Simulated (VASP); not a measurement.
Write the native input for VASP 6.6.1 that does the following.

| Quantity | Value |
| --- | --- |
| Task | single point |
| Functional | PBE |
| Potentials or basis | VASP PAW PBE potentials, release 64 (Ge_d) |
| Cutoff | 520 eV |
| k mesh | 15 × 15 × 4 |
| Occupations | gaussian, width 0.15 eV |
| Spin | no spin polarisation |
| Dipole correction | no |
| Further INCAR settings | ALGO = Normal; EDIFF = 1e-07; NBANDS = 66 |

The structure of Ge lies in POSCAR:

```
Ge
1.0
    4.0658732115      0.0000000000      0.0000000000
   -2.0329366058      3.5211494897      0.0000000000
    0.0000000000      0.0000000000     13.3363336065
Ge
8
Direct
    0.0000000000      0.0000000000      0.4123984970
    0.0000000000      0.0000000000      0.5876015030
    0.0000000000      0.0000000000      0.9123984970
    0.0000000000      0.0000000000      0.0876015030
    0.3333333333      0.6666666667      0.3442031336
    0.6666666667      0.3333333333      0.6557968664
    0.6666666667      0.3333333333      0.8442031336
    0.3333333333      0.6666666667      0.1557968664
```

This isn't the form of Ge at room conditions, which is diamond.

This cell differs from its parent crystal: atoms shifted along a free coordinate, c/a of the conventional cell at fixed volume 3.2801.

These files were run (other wordings do the same):

INCAR

```
SYSTEM = Ge
PREC = Accurate ; ENCUT = 520
EDIFF = 1E-7 ; ISMEAR = 0
SIGMA = 0.15 ; LREAL = .False.
LASPH = .True. ; NELM = 100
ALGO = Normal ; ISIF = 2
LWAVE = .False. ; LCHARG = .True.
GGA = PE ; LELF = .True.
LVHAR = .True. ; NBANDS = 66
```

KPOINTS

```
Automatic mesh
0
Gamma
  15 15 4
  0 0 0
```

Potentials or basis: VASP PAW PBE potentials, release 64 (Ge_d).

Launch:

```sh
$ cat potpaw_PBE.64/Ge_d/POTCAR > POTCAR
$ mpirun -np 1 vasp_std > vasp.out
```

Results of the run:

```yaml
Pressure: 0.3 GPa
Largest_force: 1.579 eV/Å
Band_gap_on_the_k_mesh: zero (bands 56 and 57 overlap by 0.19 eV)
```

Caveat: semilocal functionals underestimate gaps, and a narrow one can read as zero; forces of over 1 eV/Å act on the atoms, so gaps and moduli don't describe the material at rest.

Wall time 20 min on 1 thread of Intel(R) Xeon(R) Platinum 8259CL CPU @ 2.50GHz (Skylake/Cascade Lake) (shared host), peak memory 0.74 GiB.
